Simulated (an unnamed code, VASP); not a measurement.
**Two plane-wave programs on CuI**

```
Cu I
1.0
     0.00000    3.01204    3.01204
     3.01204    0.00000    3.01204
     3.01204    3.01204    0.00000
Cu I
1 1
Direct
  0.25000 0.25000 0.25000
  0.00000 0.00000 0.00000
```

Alike in both runs: task single point; functional HSE06; k mesh 4 × 4 × 4; no spin polarisation.

|  | VASP | unnamed code |
| --- | --- | --- |
| version | VASP 6.6.1 | unnamed code |
| potentials or method | VASP PAW PBE potentials, release 64 (Cu, I) | plane waves, PAW |
| plane-wave cutoff (eV) | 520 | 420 |
| occupations | gaussian, width 0.01 eV | fixed |
| valence electrons in the cell | 18 | 36 |

The unnamed code gave:

| Item | Value |
| --- | --- |
| gap on the k mesh at the Fermi level (eV) | 2.68 |
| pressure (GPa) | 1.6 |

Question: Which values does VASP return?

Answer: gap on the k mesh at the Fermi level (eV): 2.63; pressure (GPa): 1.5.

VASP's potentials hold 18 valence electrons a cell and the unnamed code's 36, so a difference there can come from the potentials and not from the codes. The unnamed code's warnings: stress exchange threshold loose, stress scf threshold loose.

The k mesh is coarse, so the values compare programs but aren't converged. Spin-orbit coupling is off throughout.

How long it took:

|  | VASP | unnamed code |
| --- | --- | --- |
| wall time | not given | 13 s |
| run on | 1 core | 4 threads |
| processor | Intel Xeon Platinum 8259CL (Skylake/Cascade Lake) | Arm Neoverse N1 |
| launch command | `mpirun -np 1 vasp_std > vasp.out` | `dft run input.yaml --threads 4 --pin off --max-ram 3686MiB --backend cpu --events-out ev --progress --plain --runs-dir out` |

Each time is that of a single run on a shared host, so it is rough. A run may also have computed things that aren't shown. The unnamed code was a development build.
